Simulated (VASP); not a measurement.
# ZrN (Fm-3m) in VASP: further runs

ZrN is run at these levels: PBE+D3(BJ); tasks: single point, relaxation of cell and atoms.

Everything below comes from runs of VASP 6.6.1. Logs are shortened: lines on timing, memory, paths and dates and some standing lists are left out, and cuts for length are marked.

### Step 1. The cell of the first run

Symmetry: Fm-3m, No. 225, cubic system. Conventional cell: a = 4.559 Å, b = 4.559 Å, c = 4.559 Å, α = 90.00°, β = 90.00°, γ = 90.00°. Zr (site symmetry m-3m) has 6 N at 2.28 Å within 3.0 Å. Within 3.0 Å of N (site symmetry m-3m) lie 6 Zr at 2.28 Å.

### Step 2. Single point, PBE+D3(BJ)

File INCAR:

```
SYSTEM = ZrN
ALGO     = Normal         ! electronic algorithm
EDIFF    = 1E-6           ! SCF threshold, eV
ENCUT    = 600            ! plane-wave cutoff, eV
GGA      = PE             ! functional
GGA_COMPAT= .FALSE.      
ISIF     = 2              ! what is computed and relaxed
ISMEAR   = 0              ! smearing method
IVDW     = 12             ! dispersion correction
LASPH    = .TRUE.         ! aspherical terms in the spheres
LCHARG   = .FALSE.        ! write CHGCAR
LREAL    = .FALSE.        ! projectors in reciprocal space
LWAVE    = .FALSE.        ! write WAVECAR
NBANDS   = 16             ! bands
NELM     = 120            ! most SCF steps
PREC     = Accurate       ! precision mode
SIGMA    = 0.1            ! smearing width, eV
```

File KPOINTS:

```
k-points
0
G
  20 20 20
  0 0 0
```

File POSCAR:

```
ZrN
1.0
    0.0000000000      2.2796669303      2.2796669303
    2.2796669303      0.0000000000      2.2796669303
    2.2796669303      2.2796669303      0.0000000000
Zr N
1 1
Direct
    0.5000000000      0.5000000000      0.5000000000
    0.0000000000      0.0000000000      0.0000000000
```

Potentials or basis: VASP PAW PBE potentials, release 64 (Zr_sv, N).

On the command line:

```
> cat potpaw_PBE.64/Zr_sv/POTCAR potpaw_PBE.64/N/POTCAR > POTCAR
> mpirun -np 1 vasp_std > vasp.out
```

OUTCAR:

```text
SYSTEM = ZrN
   EDIFF = 1E-6
   ENCUT = 600
   GGA = PE
   ISIF = 2
   ISMEAR = 0
   IVDW = 12
   LASPH = .TRUE.
   LREAL = .FALSE.
   NELM = 120
   PREC = Accurate
 IVDW          = 12

 ion  position               nearest neighbor table
   1  0.500  0.500  0.500-   2 2.28   2 2.28   2 2.28   2 2.28   2 2.28   2 2.28
   2  0.000  0.000  0.000-   1 2.28   1 2.28   1 2.28   1 2.28   1 2.28   1 2.28

  LATTYP: Found a face centered cubic cell.
 ALAT       =     4.5593338606

  Lattice vectors:

 A1 = (   0.0000000000,   2.2796669303,   2.2796669303)
 A2 = (   2.2796669303,   0.0000000000,   2.2796669303)
 A3 = (   2.2796669303,   2.2796669303,   0.0000000000)

Analysis of symmetry for initial positions (statically):
=====================================================================
 Subroutine PRICEL returns:
 Original cell was already a primitive cell.

 Routine SETGRP: Setting up the symmetry group for a
 face centered cubic supercell.

 Subroutine GETGRP returns: Found 48 space group operations
 (whereof 48 operations were pure point group operations)
 out of a pool of 48 trial point group operations.

The static configuration has the point symmetry O_h .

Analysis of symmetry for dynamics (positions and initial velocities):
=====================================================================
 Subroutine PRICEL returns:
 Original cell was already a primitive cell.

 Routine SETGRP: Setting up the symmetry group for a
 face centered cubic supercell.

 Subroutine GETGRP returns: Found 48 space group operations
 (whereof 48 operations were pure point group operations)
 out of a pool of 48 trial point group operations.

The dynamic configuration has the point symmetry O_h .

 Subroutine INISYM returns: Found 48 space group operations
 (whereof 48 operations are pure point group operations),
 and found     1 'primitive' translations

----------------------------------------------------------------------------------------

                                     Primitive cell

  volume of cell :      23.6943

  direct lattice vectors                    reciprocal lattice vectors
     0.000000000  2.279666930  2.279666930    -0.219330286  0.219330286  0.219330286
     2.279666930  0.000000000  2.279666930     0.219330286 -0.219330286  0.219330286
     2.279666930  2.279666930  0.000000000     0.219330286  0.219330286 -0.219330286

  length of vectors
     3.223935891  3.223935891  3.223935891     0.379891199  0.379891199  0.379891199

  position of ions in fractional coordinates (direct lattice)
     0.500000000  0.500000000  0.500000000
     0.000000000  0.000000000  0.000000000

  ion indices of the primitive-cell ions
   primitive index   ion index
                 1           1
                 2           2

----------------------------------------------------------------------------------------

 KPOINTS: k-points

Automatic generation of k-mesh.
 Grid dimensions read from file:
 generate k-points for:   20   20   20

 Generating k-lattice:

  Cartesian coordinates                     Fractional coordinates (reciprocal lattice)
    -0.010966514  0.010966514  0.010966514     0.050000000  0.000000000  0.000000000
     0.010966514 -0.010966514  0.010966514     0.000000000  0.050000000  0.000000000
     0.010966514  0.010966514 -0.010966514     0.000000000  0.000000000  0.050000000

  Length of vectors
     0.018994560  0.018994560  0.018994560

  Shift w.r.t. Gamma in fractional coordinates (k-lattice)
     0.000000000  0.000000000  0.000000000

 Subroutine IBZKPT returns following result:
 ===========================================

 Found    256 irreducible k-points:

 Following reciprocal coordinates:
            Coordinates               Weight
  0.000000  0.000000  0.000000      1.000000
  0.050000  0.000000  0.000000      8.000000
  0.100000  0.000000  0.000000      8.000000
  0.150000  0.000000  0.000000      8.000000
  0.200000  0.000000  0.000000      8.000000
  0.250000  0.000000  0.000000      8.000000
[... 16 lines left out ...]
 -0.400000  0.050000  0.000000     24.000000
 -0.350000  0.050000  0.000000     24.000000
 [... further k-points ...]
   k-points           NKPTS =    256   k-points in BZ     NKDIM =    256   number of bands    NBANDS=     16
   number of dos      NEDOS =    301   number of ions     NIONS =      2
   total plane-waves  NPLWV =  21952
   dimension x,y,z NGX =    28 NGY =   28 NGZ =   28
   dimension x,y,z NGXF=    56 NGYF=   56 NGZF=   56
   ions per type =               1   1
   NGX,Y,Z   is equivalent  to a cutoff of  14.44, 14.44, 14.44 a.u.
   NGXF,Y,Z  is equivalent  to a cutoff of  28.88, 28.88, 28.88 a.u.
 SYSTEM =  ZrN
   PREC   = accura    normal or accurate (medium, high low for compatibility)
   ISTART =      0    job   : 0-new  1-cont  2-samecut
   ICHARG =      2    charge: 1-file 2-atom 10-const
   ISPIN  =      1    spin polarized calculation?
   LNONCOLLINEAR =      F non collinear calculations
   LSORBIT =      F    spin-orbit coupling
   LASPH  =      T    aspherical Exc in radial PAW
   ENCUT  =  600.0 eV  44.10 Ry    6.64 a.u.   6.44  6.44  6.44*2*pi/ulx,y,z
   NELM   =    120;   NELMIN=  2; NELMDL= -5     # of ELM steps
   EDIFF  = 0.1E-05   stopping-criterion for ELM
   LREAL  =      F    real-space projection
   EDIFFG = 0.1E-04   stopping-criterion for IOM
   NSW    =      0    number of steps for IOM
   IBRION =     -1    ionic relax: 0-MD 1-quasi-New 2-CG
   NFREE  =      0    steps in history (QN), initial steepest desc. (CG)
   ISIF   =      2    stress and relaxation
   ISYM   =      2    0-nonsym 1-usesym 2-fastsym
   POTIM  = 0.5000    time-step for ionic-motion
   TEBEG  =    0.0;   TEEND  =   0.0 temperature during run
   PSTRESS=    0.0 pullay stress
   NELECT =      17.0000    total number of electrons
   NUPDOWN=      -1.0000    fix difference up-down
   EMIN   =  10.00;   EMAX   =-10.00  energy-range for DOS
   EFERMI =   0.00;   METHOD = LEGACY
   ISMEAR =     0;   SIGMA  =   0.10  broadening in eV -4-tet -1-fermi 0-gaus
   EFERMI_NEDOS =   21; number of points for ismear=-14 and -15
   IALGO  =     38    algorithm
   IMIX   =      4    mixing-type and parameters
     AMIX     =   0.40;   BMIX     =  1.00
     AMIX_MAG =   1.60;   BMIX_MAG =  1.00
  volume/ion in A,a.u.               =      11.85        79.95
  Fermi-wavevector in a.u.,A,eV,Ry     =   1.465581  2.769546 29.224319  2.147927
  Thomas-Fermi vector in A             =   2.581421
   LORBIT       =      0    0 simple, 1 ext, 2 COOP (PROOUT), +10 PAW based schemes
   GGA     = PE    functional components
   LHFCALC =     F    Hartree Fock is set to
   AEXX    =    0.0000 exact exchange contribution
   IVDW    =    12    specifies the selected vdW correction
   LEPSILON=     F    determine dielectric tensor
   LRPA    =     F    only Hartree local field effects (RPA)
 non-spin polarized calculation
 Gauss-broadening in eV      SIGMA  =   0.10
  energy-cutoff  :      600.00
  volume of cell :       23.69
 maximum number of plane-waves:       817
 NGX is ok and might be reduce to    28

 number of electron      17.0000000 magnetization

 Free energy of the ion-electron system (eV)
  ---------------------------------------------------
  ext. energy  EPLUGINS =         0.00000000
  ---------------------------------------------------
  free energy    TOTEN  =       -20.36177814 eV

  energy without entropy =      -20.35805709  energy(sigma->0) =      -20.35991762

 E-fermi :  12.2288     XC(G=0): -12.5923

 val. band max:       12.2168243753   @ k =  -0.1000   0.1000   0.0000
 cond. band min:      12.2354626821   @ k =  -0.4000   0.3000   0.0000
 fundamental gap:      0.0186383068
 Fermi energy:        12.2288026875

 k-point     1 :       0.0000    0.0000    0.0000
  band No.  band energies     occupation
      1     -37.3574      2.00000
      2     -14.9612      2.00000
      3     -14.9612      2.00000
      4     -14.9612      2.00000
      5      -4.1597      2.00000
      6       9.5049      2.00000
[... 8 lines left out ...]
     15      21.3893      0.00000
     16      34.9926      0.00000

 k-point     2 :       0.0500    0.0000    0.0000
  band No.  band energies     occupation
      1     -37.3538      2.00000
      2     -14.9954      2.00000
      3     -14.9637      2.00000
      4     -14.9637      2.00000
      5      -4.1064      2.00000
      6       9.2741      2.00000
[... 8 lines left out ...]
     15      21.5659      0.00000
     16      34.2763      0.00000

 k-point     3 :       0.1000    0.0000    0.0000
  band No.  band energies     occupation
      1     -37.3431      2.00000
      2     -15.0929      2.00000
      3     -14.9709      2.00000
      4     -14.9709      2.00000
      5      -3.9513      2.00000
      6       8.7089      2.00000
[... 8 lines left out ...]
     15      22.0688      0.00000
     16      32.9611      0.00000

 k-point     4 :       0.1500    0.0000    0.0000
  band No.  band energies     occupation
      1     -37.3264      2.00000
      2     -15.2408      2.00000
      3     -14.9819      2.00000
      4     -14.9819      2.00000
      5      -3.7104      2.00000
      6       7.9941      2.00000
[... 8 lines left out ...]
     15      22.8169      0.00000
     16      31.6220      0.00000

 k-point     5 :       0.2000    0.0000    0.0000
  band No.  band energies     occupation
      1     -37.3053      2.00000
      2     -15.4210      2.00000
      3     -14.9957      2.00000
      4     -14.9957      2.00000
      5      -3.4063      2.00000
      6       7.2400      2.00000
[... 8 lines left out ...]
     15      23.6651      0.00000
     16      30.5136      0.00000

 k-point     6 :       0.2500    0.0000    0.0000
  band No.  band energies     occupation
      1     -37.2818      2.00000
      2     -15.6134      2.00000
      3     -15.0110      2.00000
      4     -15.0110      2.00000
      5      -3.0657      2.00000
      6       6.5086      2.00000
[... 8 lines left out ...]
     15      24.3801      0.00000
     16      29.5029      0.00000
[... 267 lines left out ...]
 k-point    21 :       0.5000    0.0500    0.0000
  band No.  band energies     occupation
      1     -37.2037      2.00000
      2     -16.1779      2.00000
      3     -15.0776      2.00000
      4     -15.0668      2.00000
      5      -1.9299      2.00000
      6       4.5209      2.00000
[... 8 lines left out ...]
     15      24.6251      0.00000
     16      24.6837      0.00000

 k-point    22 :      -0.4500    0.0500    0.0000
  band No.  band energies     occupation
      1     -37.2049      2.00000
      2     -16.1690      2.00000
      3     -15.0828      2.00000
      4     -15.0600      2.00000
      5      -1.9486      2.00000
      6       4.5492      2.00000
[... 8 lines left out ...]
     15      24.6114      0.00000
     16      24.9017      0.00000

 k-point    23 :      -0.4000    0.0500    0.0000
  band No.  band energies     occupation
      1     -37.2135      2.00000
      2     -16.1080      2.00000
      3     -15.0827      2.00000
      4     -15.0489      2.00000
      5      -2.0830      2.00000
      6       4.7571      2.00000
[... 8 lines left out ...]
     15      24.9485      0.00000
     16      25.2668      0.00000

 k-point    24 :      -0.3500    0.0500    0.0000
  band No.  band energies     occupation
      1     -37.2286      2.00000
      2     -15.9994      2.00000
      3     -15.0772      2.00000
      4     -15.0345      2.00000
      5      -2.3128      2.00000
      6       5.1253      2.00000
[... 8 lines left out ...]
     15      24.9106      0.00000
     16      25.9891      0.00000

 [... further k-points ...]

------------------------ aborting loop because EDIFF is reached ----------------------------------------

 Edisp (eV)   -0.86707

 E8    (eV) :    -0.3953

  FORCE on cell =-STRESS in cart. coord.  units (eV):
  Direction    XX          YY          ZZ          XY          YZ          ZX
  --------------------------------------------------------------------------------------
  -------------------------------------------------------------------------------------
  Total       0.01521     0.01521     0.01521     0.00000    -0.00000    -0.00000
  in kB       1.02829     1.02829     1.02829     0.00000    -0.00000    -0.00000
  external pressure =        1.03 kB  Pullay stress =        0.00 kB

 VOLUME and BASIS-vectors are now :
 -----------------------------------------------------------------------------
  energy-cutoff  :      600.00
  volume of cell :       23.69
      direct lattice vectors                 reciprocal lattice vectors
     0.000000000  2.279666930  2.279666930    -0.219330286  0.219330286  0.219330286
     2.279666930  0.000000000  2.279666930     0.219330286 -0.219330286  0.219330286
     2.279666930  2.279666930  0.000000000     0.219330286  0.219330286 -0.219330286

 POSITION                                       TOTAL-FORCE (eV/Angst)
 -----------------------------------------------------------------------------------
      2.27967      2.27967      2.27967        -0.000000     -0.000000     -0.000000
      0.00000      0.00000      0.00000         0.000000      0.000000      0.000000
 -----------------------------------------------------------------------------------
    total drift:                                0.000000      0.000000      0.000000

  FREE ENERGIE OF THE ION-ELECTRON SYSTEM (eV)
  ---------------------------------------------------
  free  energy   TOTEN  =       -21.2288517079 eV

  energy  without entropy=      -21.2251306510  energy(sigma->0) =      -21.22699118
```

Wall time 68 s (1 thread of Intel Xeon Platinum 8488C (Sapphire Rapids), shared host); peak memory 0.26 GiB.

Results:

```
Free energy                : -21.2289 eV
Pressure                   : 0.1 GPa
Band gap on the k mesh     : zero (an odd number of electrons rules out a gap without spin polarisation)
Dispersion energy per atom : -0.434 eV
```

Levels at points of the mesh, in eV from the Fermi level:
```
           k point  band 4  band 5  band 6  band 7  band 8  band 9  band 10  band 11  band 12  band 13
(0.00, 0.00, 0.00)  -27.19  -16.39   -2.72   -2.72   -2.72   -0.45    -0.45    -0.45     1.58     1.58
(0.50, 0.00, 0.00)  -27.29  -14.11   -7.78   -5.81   -5.81    3.05     3.12     3.12     4.79     7.86
(0.50, 0.50, 0.00)  -27.57  -15.87   -4.59   -3.59   -3.21   -3.21     3.41     4.61     4.61     5.09
```

Caveat: an odd number of electrons without spin polarisation forces a metal; a magnetic or distorted state may lie lower.

### Step 3. Relaxation of cell and atoms, PBE+D3(BJ)

This run uses another cell than the first one, of 12.08 Å³/atom.

File INCAR:

```
SYSTEM = ZrN
PREC = Accurate ; ENCUT = 600
EDIFF = 1E-7 ; ISMEAR = 0
SIGMA = 0.1 ; LREAL = .FALSE.
LASPH = .TRUE. ; NELM = 120
ALGO = Normal ; ISIF = 3
LWAVE = .FALSE. ; LCHARG = .FALSE.
GGA = PE ; IVDW = 12
IBRION = 2 ; NSW = 70
EDIFFG = -0.02 ; GGA_COMPAT = .FALSE.
NELMIN = 4
```

File KPOINTS:

```
Automatic mesh
0
G
  20 20 20
  0 0 0
```

File POSCAR:

```
ZrN
1.0
    0.0000000000      2.2942660000      2.2942660000
    2.2942660000      0.0000000000      2.2942660000
    2.2942660000      2.2942660000      0.0000000000
Zr N
1 1
Direct
    0.5000000000      0.5000000000      0.5000000000
    0.0000000000      0.0000000000      0.0000000000
```

Potentials or basis: VASP PAW PBE potentials, release 64 (Zr_sv, N).

On the command line:

```
> cat potpaw_PBE.64/Zr_sv/POTCAR potpaw_PBE.64/N/POTCAR > POTCAR
> mpirun -np 1 vasp_std > vasp.out
```

It took 2.7 min on 1 thread of Intel Xeon Platinum 8488C (Sapphire Rapids), shared host; peak memory 0.26 GiB.

Results (log left out):

* Free energy: -21.2296 eV
* Relaxed volume: 11.85 Å³/atom
* Relaxed cell: a = 3.224 Å, b = 3.224 Å, c = 3.224 Å, α = 60.00°, β = 60.00°, γ = 60.00°
* Space group after relaxing (to 0.1 Å): Fm-3m (No. 225)
* Energy gained by relaxing: 3.4 meV/atom
* Ionic steps: 3
* Pressure after relaxing: 0.0 GPa
* Band gap on the k mesh: zero (an odd number of electrons rules out a gap without spin polarisation)
* Dispersion energy per atom: -0.433 eV

The path:
```csv
step,energy change (eV),largest force (eV/Å),pressure (GPa),volume (Å³)
1,0.0000,0.0000,-4.74,24.15
2,0.0154,0.0000,9.43,22.93
3,-0.0068,0.0000,-0.05,23.71
```

Final structure:
```
Zr N
1.0
     0.00000    2.28006    2.28006
     2.28006    0.00000    2.28006
     2.28006    2.28006    0.00000
Zr N
1 1
Cartesian
  2.2801 2.2801 2.2801
  0.0000 0.0000 0.0000
```

Levels at points of the mesh, in eV from the Fermi level:
```
           k point  band 4  band 5  band 6  band 7  band 8  band 9  band 10  band 11  band 12
(0.00, 0.00, 0.00)  -27.19  -16.39   -2.72   -2.72   -2.72   -0.45    -0.45    -0.45     1.58
(0.50, 0.00, 0.00)  -27.29  -14.11   -7.78   -5.81   -5.81    3.05     3.12     3.12     4.79
(0.50, 0.50, 0.00)  -27.57  -15.87   -4.59   -3.59   -3.21   -3.21     3.41     4.60     4.60
```

Caveat: an odd number of electrons without spin polarisation forces a metal; a magnetic or distorted state may lie lower.
